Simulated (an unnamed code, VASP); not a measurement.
# BiIr3 in VASP and in the unnamed code

```
Bi Ir
1.0
    -2.07888    2.07888    3.93810
     2.07888   -2.07888    3.93810
     2.07888    2.07888   -3.93810
Bi Ir
1 3
Direct
  0.00000 0.00000 0.00000
  0.50000 0.50000 0.00000
  0.25000 0.75000 0.50000
  0.75000 0.25000 0.50000
```

Alike in both runs: functional PBE; k mesh 6 × 6 × 6; occupations gaussian, width 0.1 eV; no spin polarisation.

The unnamed code relaxed the structure, and its values are those at the end. VASP's run is a single point on that final structure, the one shown.

|  | VASP | unnamed code |
| --- | --- | --- |
| version | VASP 6.6.1 | unnamed code |
| potentials or method | VASP PAW PBE potentials, release 64 (Bi_d, Ir) | scalar-relativistic, plane waves, PAW |
| plane-wave cutoff (eV) | 520 | 420 |
| valence electrons in the cell | 42 | 66 |

The unnamed code gave:

| Item | Value |
| --- | --- |
| gap on the k mesh at the Fermi level (eV) | none |
| pressure (GPa) | -0.1 |

Task: What did VASP give for the same quantities?

Result: gap on the k mesh at the Fermi level (eV): none; pressure (GPa): 0.1.

A gap of «none» marks a metal or a gap that the smearing closes. VASP's potentials hold 42 valence electrons a cell and the unnamed code's 66, so a difference there can come from the potentials and not from the codes.

Neither program's run includes spin-orbit coupling.

How long it took:

- unnamed code: 34 s of wall time on 1 thread of an Arm Neoverse V1, started by `dft run input.yaml --threads 1 --pin off --max-ram 2560MiB --backend cpu --events-out ev --progress --plain --runs-dir out`.

Each time is that of a single run on a host shared with other jobs, which can slow it. The unnamed code's time covers its whole relaxation, of 6 steps. The unnamed code was a development build. These times show the scale of the cost.
